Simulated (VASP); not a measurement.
# Ti3C2 (P6_3/mmc) in VASP: relaxation of cell and atoms with LDA

Aim: the relaxation of cell and atoms of Ti3C2 with LDA.

Program: VASP 6.6.1. These are calculated values, not measurements. Logs are shortened: lines on timing, memory, paths and dates and some standing lists are left out, and cuts for length are marked.

### Step 1. The cell of the first run

It takes space group P6_3/mmc (No. 194, hexagonal). The conventional cell has a = 3.067 Å, b = 3.067 Å, c = 15.117 Å, α = 90.00°, β = 90.00°, γ = 120.00°. Ti (site symmetry 3m) has 3 C at 2.06 Å within 2.7 Å. Within 3.1 Å of Ti (site symmetry -3m) lie 6 C at 2.20 Å and 12 Ti at 2.95 to 3.07 Å. C (site symmetry 3m) has 6 Ti at 2.06 to 2.20 Å within 2.7 Å.

### Step 2. Relaxation of cell and atoms, LDA, target pressure 10 GPa, at which the enthalpy is minimised

Input file INCAR:

```
SYSTEM = Ti3C2
  ALGO = Normal
  EDIFF = 1E-6
  EDIFFG = -0.01
  ENCUT = 600
  GGA = CA
  IBRION = 2
  ISIF = 3
  ISMEAR = -1
  LASPH = .TRUE.
  LCHARG = .FALSE.
  LREAL = .FALSE.
  LWAVE = .FALSE.
  NELM = 100
  NSW = 100
  PREC = Accurate
  PSTRESS = 100.0
  SIGMA = 0.3
```

Input file KPOINTS:

```
k-points
0
G
  8 8 2
  0 0 0
```

Input file POSCAR:

```
Ti3C2
1.0
    3.0666050000      0.0000000000      0.0000000000
   -1.5333020000      2.6557580000      0.0000000000
    0.0000000000      0.0000000000     15.1171500000
Ti C
6 4
Direct
    0.3333333333      0.6666666667      0.8438780000
    0.6666666667      0.3333333333      0.3438780000
    0.6666666667      0.3333333333      0.1561220000
    0.3333333333      0.6666666667      0.6561220000
    0.0000000000      0.0000000000      0.0000000000
    0.0000000000      0.0000000000      0.5000000000
    0.6666666667      0.3333333333      0.9141040000
    0.3333333333      0.6666666667      0.4141040000
    0.6666666667      0.3333333333      0.5858960000
    0.3333333333      0.6666666667      0.0858960000
```

Potentials or basis: VASP PAW LDA potentials, release 64 (Ti_sv, C).

Run with:

```console
$ cat potpaw_LDA.64/Ti_sv/POTCAR potpaw_LDA.64/C/POTCAR > POTCAR
$ mpirun -np 1 vasp_std > vasp.out
```

OUTCAR:

```text
SYSTEM = Ti3C2
   EDIFF = 1E-6
   EDIFFG = -0.01
   ENCUT = 600
   GGA = CA
   IBRION = 2
   ISIF = 3
   ISMEAR = -1
   LASPH = .TRUE.
   LREAL = .FALSE.
   NELM = 100
   NSW = 100
   PREC = Accurate
   PSTRESS = 100.0

 ion  position               nearest neighbor table
   1  0.333  0.667  0.844-   7 2.06   7 2.06   7 2.06   4 2.84
   2  0.667  0.333  0.344-   8 2.06   8 2.06   8 2.06   3 2.84
   3  0.667  0.333  0.156-  10 2.06  10 2.06  10 2.06   2 2.84
   4  0.333  0.667  0.656-   9 2.06   9 2.06   9 2.06   1 2.84
   5  0.000  0.000  0.000-   7 2.20  10 2.20  10 2.20   7 2.20   7 2.20  10 2.20
   6  0.000  0.000  0.500-   8 2.20   9 2.20   8 2.20   9 2.20   9 2.20   8 2.20
   7  0.667  0.333  0.914-   1 2.06   1 2.06   1 2.06   5 2.20   5 2.20   5 2.20
   8  0.333  0.667  0.414-   2 2.06   2 2.06   2 2.06   6 2.20   6 2.20   6 2.20
   9  0.667  0.333  0.586-   4 2.06   4 2.06   4 2.06   6 2.20   6 2.20   6 2.20
  10  0.333  0.667  0.086-   3 2.06   3 2.06   3 2.06   5 2.20   5 2.20   5 2.20

  LATTYP: Found a hexagonal cell.
 ALAT       =     3.0666050000
 C/A-ratio  =     4.9296045627

  Lattice vectors:

 A1 = (   3.0666050000,   0.0000000000,   0.0000000000)
 A2 = (  -1.5333020000,   2.6557580000,   0.0000000000)
 A3 = (   0.0000000000,   0.0000000000,  15.1171500000)

Analysis of symmetry for initial positions (statically):
=====================================================================
 Subroutine PRICEL returns:
 Original cell was already a primitive cell.

 Routine SETGRP: Setting up the symmetry group for a
 hexagonal supercell.

 Subroutine GETGRP returns: Found 24 space group operations
 (whereof 12 operations were pure point group operations)
 out of a pool of 24 trial point group operations.

The static configuration has the point symmetry D_3d.
 The point group associated with its full space group is D_6h.

Analysis of symmetry for dynamics (positions and initial velocities):
=====================================================================
 Subroutine PRICEL returns:
 Original cell was already a primitive cell.

 Routine SETGRP: Setting up the symmetry group for a
 hexagonal supercell.

 Subroutine GETGRP returns: Found 24 space group operations
 (whereof 12 operations were pure point group operations)
 out of a pool of 24 trial point group operations.

The dynamic configuration has the point symmetry D_3d.
 The point group associated with its full space group is D_6h.

 Subroutine INISYM returns: Found 24 space group operations
 (whereof 12 operations are pure point group operations),
 and found     1 'primitive' translations

----------------------------------------------------------------------------------------

                                     Primitive cell

  volume of cell :     123.1165

  direct lattice vectors                    reciprocal lattice vectors
     3.066605000  0.000000000  0.000000000     0.326093514  0.188270105  0.000000000
    -1.533302000  2.655758000  0.000000000     0.000000000  0.376540332  0.000000000
     0.000000000  0.000000000 15.117150000     0.000000000  0.000000000  0.066150035

  length of vectors
     3.066605000  3.066604894 15.117150000     0.376540319  0.376540332  0.066150035

  position of ions in fractional coordinates (direct lattice)
     0.333333333  0.666666667  0.843878000
     0.666666667  0.333333333  0.343878000
     0.666666667  0.333333333  0.156122000
     0.333333333  0.666666667  0.656122000
     0.000000000  0.000000000  0.000000000
     0.000000000  0.000000000  0.500000000
     0.666666667  0.333333333  0.914104000
     0.333333333  0.666666667  0.414104000
     0.666666667  0.333333333  0.585896000
     0.333333333  0.666666667  0.085896000

  ion indices of the primitive-cell ions
   primitive index   ion index
                 1           1
                 2           2
                 3           3
                 4           4
                 5           5
                 6           6
                 7           7
                 8           8
                 9           9
                10          10

----------------------------------------------------------------------------------------

 KPOINTS: k-points

Automatic generation of k-mesh.
 Grid dimensions read from file:
 generate k-points for:    8    8    2

 Generating k-lattice:

  Cartesian coordinates                     Fractional coordinates (reciprocal lattice)
     0.040761689  0.023533763  0.000000000     0.125000000  0.000000000  0.000000000
     0.000000000  0.047067542  0.000000000     0.000000000  0.125000000  0.000000000
     0.000000000  0.000000000  0.033075017     0.000000000  0.000000000  0.500000000

  Length of vectors
     0.047067540  0.047067542  0.033075017

  Shift w.r.t. Gamma in fractional coordinates (k-lattice)
     0.000000000  0.000000000  0.000000000

 Subroutine IBZKPT returns following result:
 ===========================================

 Found     20 irreducible k-points:

 Following reciprocal coordinates:
            Coordinates               Weight
  0.000000  0.000000  0.000000      1.000000
  0.125000  0.000000  0.000000      6.000000
  0.250000  0.000000  0.000000      6.000000
  0.375000  0.000000  0.000000      6.000000
  0.500000  0.000000  0.000000      3.000000
  0.125000  0.125000  0.000000      6.000000
[... 12 lines left out ...]
  0.250000  0.250000  0.500000      6.000000
  0.375000  0.250000  0.500000      6.000000
   k-points           NKPTS =     20   k-points in BZ     NKDIM =     20   number of bands    NBANDS=     52
   number of dos      NEDOS =    301   number of ions     NIONS =     10
   total plane-waves  NPLWV =  72576
   dimension x,y,z NGX =    24 NGY =   24 NGZ =  126
   dimension x,y,z NGXF=    48 NGYF=   48 NGZF=  252
   ions per type =               6   4
   NGX,Y,Z   is equivalent  to a cutoff of  13.01, 13.01, 13.86 a.u.
   NGXF,Y,Z  is equivalent  to a cutoff of  26.02, 26.02, 27.71 a.u.
 SYSTEM =  Ti3C2
   PREC   = accura    normal or accurate (medium, high low for compatibility)
   ISTART =      0    job   : 0-new  1-cont  2-samecut
   ICHARG =      2    charge: 1-file 2-atom 10-const
   ISPIN  =      1    spin polarized calculation?
   LNONCOLLINEAR =      F non collinear calculations
   LSORBIT =      F    spin-orbit coupling
   LASPH  =      T    aspherical Exc in radial PAW
   ENCUT  =  600.0 eV  44.10 Ry    6.64 a.u.   6.12  6.12 30.19*2*pi/ulx,y,z
   NELM   =    100;   NELMIN=  2; NELMDL= -5     # of ELM steps
   EDIFF  = 0.1E-05   stopping-criterion for ELM
   LREAL  =      F    real-space projection
   EDIFFG = -.1E-01   stopping-criterion for IOM
   NSW    =    100    number of steps for IOM
   IBRION =      2    ionic relax: 0-MD 1-quasi-New 2-CG
   NFREE  =      1    steps in history (QN), initial steepest desc. (CG)
   ISIF   =      3    stress and relaxation
   ISYM   =      2    0-nonsym 1-usesym 2-fastsym
   POTIM  = 0.5000    time-step for ionic-motion
   TEBEG  =    0.0;   TEEND  =   0.0 temperature during run
   PSTRESS=  100.0 pullay stress
   NELECT =      88.0000    total number of electrons
   NUPDOWN=      -1.0000    fix difference up-down
   EMIN   =  10.00;   EMAX   =-10.00  energy-range for DOS
   EFERMI =   0.00;   METHOD = LEGACY
   ISMEAR =    -1;   SIGMA  =   0.30  broadening in eV -4-tet -1-fermi 0-gaus
   EFERMI_NEDOS =   21; number of points for ismear=-14 and -15
   IALGO  =     38    algorithm
   IMIX   =      4    mixing-type and parameters
     AMIX     =   0.40;   BMIX     =  1.00
     AMIX_MAG =   1.60;   BMIX_MAG =  1.00
  volume/ion in A,a.u.               =      12.31        83.08
  Fermi-wavevector in a.u.,A,eV,Ry     =   1.463739  2.766066 29.150914  2.142532
  Thomas-Fermi vector in A             =   2.579798
   LORBIT       =      0    0 simple, 1 ext, 2 COOP (PROOUT), +10 PAW based schemes
   GGA     = CA    functional components
   LHFCALC =     F    Hartree Fock is set to
   AEXX    =    0.0000 exact exchange contribution
   IVDW    =     0    specifies the selected vdW correction
   LEPSILON=     F    determine dielectric tensor
   LRPA    =     F    only Hartree local field effects (RPA)
 conjugate gradient relaxation of ions
 non-spin polarized calculation
  energy-cutoff  :      600.00
  volume of cell :      123.12
 maximum number of plane-waves:      4142
   NGX = 13   NGY = 13   NGZ = 61

--------------------------------------- Ionic step        1  -------------------------------------------

 number of electron      87.9999978 magnetization

 Free energy of the ion-electron system (eV)
  ---------------------------------------------------
  ext. energy  EPLUGINS =         0.00000000
  ---------------------------------------------------
  free energy    TOTEN  =      -100.04099086 eV

  energy without entropy =      -98.56026575  energy(sigma->0) =      -99.30062831

------------------------ aborting loop because EDIFF is reached ----------------------------------------

  FORCE on cell =-STRESS in cart. coord.  units (eV):
  Direction    XX          YY          ZZ          XY          YZ          ZX
  --------------------------------------------------------------------------------------
  -------------------------------------------------------------------------------------
  Total       -5.7450482     -5.7450489     -5.9305588     -0.0000011      0.0000000      0.0000000
  in kB      -74.7632205    -74.7632299    -77.1773632     -0.0000141      0.0000000      0.0000000
  external PRESSURE =    -175.5679379 kB  Pullay stress =     100.0000000 kB
[... 33 lines left out ...]
--------------------------------------- Ionic step        2  -------------------------------------------

 number of electron      88.0000015 magnetization

 E-fermi :  10.6115     XC(G=0): -13.1943

 val. band max:       10.5959734794   @ k =   0.3750   0.2500   0.0000
 cond. band min:      10.6628154740   @ k =   0.1250   0.0000   0.0000
 fundamental gap:      0.0668419946
 Fermi energy:        10.6114950916

 k-point     1 :       0.0000    0.0000    0.0000
  band No.  band energies     occupation
      1     -45.0440      2.00000
      2     -45.0085      2.00000
      3     -44.9970      2.00000
      4     -44.9542      2.00000
      5     -44.7055      2.00000
      6     -44.6982      2.00000
[... 1176 lines left out ...]
  energy  without entropy=      -98.7219120974  energy(sigma->0) =      -99.37525039

  enthalpy is  TOTEN    =       -92.9011748380 eV   P V=        7.1274138354

[... ionic steps 4 to 7 ...]

--------------------------------------- Ionic step        8  -------------------------------------------

 number of electron      88.0000012 magnetization

------------------------ aborting loop because EDIFF is reached ----------------------------------------
[... 87 lines left out ...]
--------------------------------------- Ionic step       10  -------------------------------------------

 number of electron      88.0000014 magnetization

 Free energy of the ion-electron system (eV)
  ---------------------------------------------------
  ext. energy  EPLUGINS =         0.00000000
  ---------------------------------------------------
  free energy    TOTEN  =       -99.96443138 eV

  energy without entropy =      -98.71094029  energy(sigma->0) =      -99.33768583

 E-fermi :   9.4085     XC(G=0): -12.7269

 val. band max:        9.3933565468   @ k =   0.1250   0.1250   0.0000
 cond. band min:       9.5019680277   @ k =   0.1250   0.0000   0.0000
 fundamental gap:      0.1086114809
 Fermi energy:         9.4085226868

 k-point     1 :       0.0000    0.0000    0.0000
  band No.  band energies     occupation
      1     -46.4456      2.00000
      2     -46.4278      2.00000
      3     -46.3804      2.00000
      4     -46.3509      2.00000
      5     -46.2578      2.00000
      6     -46.2460      2.00000
[... 1130 lines left out ...]
  energy  without entropy=      -98.7109402886  energy(sigma->0) =      -99.33768583

  enthalpy is  TOTEN    =       -93.0225627479 eV   P V=        6.9418686320

 reached required accuracy - stopping structural energy minimisation
```

Wall time 37 min (1 thread of AMD EPYC 7R43 (Zen 3), shared host); peak memory 0.25 GiB.

Results:

* Free energy: -99.9644 eV
* Relaxed volume: 11.12 Å³/atom
* Relaxed cell: a = 2.975 Å, b = 2.975 Å, c = 14.510 Å, α = 90.00°, β = 90.00°, γ = 120.00°
* Space group after relaxing (to 0.1 Å): P6_3/mmc (No. 194)
* Energy change on relaxing (the run minimises the enthalpy): +7.7 meV/atom
* Ionic steps: 10
* Pressure after relaxing: 9.9 GPa
* Band gap on the k mesh: zero (bands 44 and 45 overlap by 0.42 eV)

Forces on the atoms (eV/Å):
```
Ti   0.000  0.000 -0.001
Ti   0.000  0.000 -0.001
Ti   0.000  0.000  0.001
Ti   0.000  0.000  0.001
Ti   0.000  0.000  0.000
Ti   0.000  0.000  0.000
C    0.000  0.000 -0.003
C    0.000  0.000 -0.003
C    0.000  0.000  0.003
C    0.000  0.000  0.003
```

Stress tensor (GPa, compression positive):
```
9.88 0.00 0.00
0.00 9.88 0.00
0.00 0.00 9.96
```

Step by step:
| step | energy change (eV) | largest force (eV/Å) | pressure (GPa) | volume (Å³) |
| --- | --- | --- | --- | --- |
| 1 | 0.0000 | 0.3483 | -7.56 | 123.12 |
| 2 | 2.4309 | 3.4123 | 50.17 | 100.61 |
| 3 | 0.0124 | 0.7970 | 8.90 | 114.19 |
| 4 | 0.0283 | 0.8379 | 9.44 | 113.93 |
| 5 | 0.0394 | 0.2991 | 9.78 | 112.41 |
| 6 | 0.0670 | 0.4226 | 9.93 | 111.87 |
| 7 | 0.0723 | 0.1996 | 10.03 | 111.39 |
| 8 | 0.0899 | 0.0372 | 10.13 | 111.01 |
| 9 | 0.0888 | 0.0341 | 10.14 | 111.03 |
| 10 | 0.0766 | 0.0026 | 9.91 | 111.22 |

Final structure:
```
Ti C
1.0
     2.97507    0.00000    0.00000
    -1.48753    2.57648    0.00000
     0.00000    0.00000   14.50985
Ti C
6 4
Direct
  0.33333 0.66667 0.83953
  0.66667 0.33333 0.33953
  0.66667 0.33333 0.16047
  0.33333 0.66667 0.66047
  0.00000 0.00000 0.00000
  0.00000 0.00000 0.50000
  0.66667 0.33333 0.91293
  0.33333 0.66667 0.41293
  0.66667 0.33333 0.58707
  0.33333 0.66667 0.08707
```

Caveat: the cell is relaxed towards a set pressure, so the run minimises the enthalpy, not the energy; so wide a smearing shifts energies and pressures.

The gap in the log of VASP goes by the Fermi energy; the results here count the filled bands.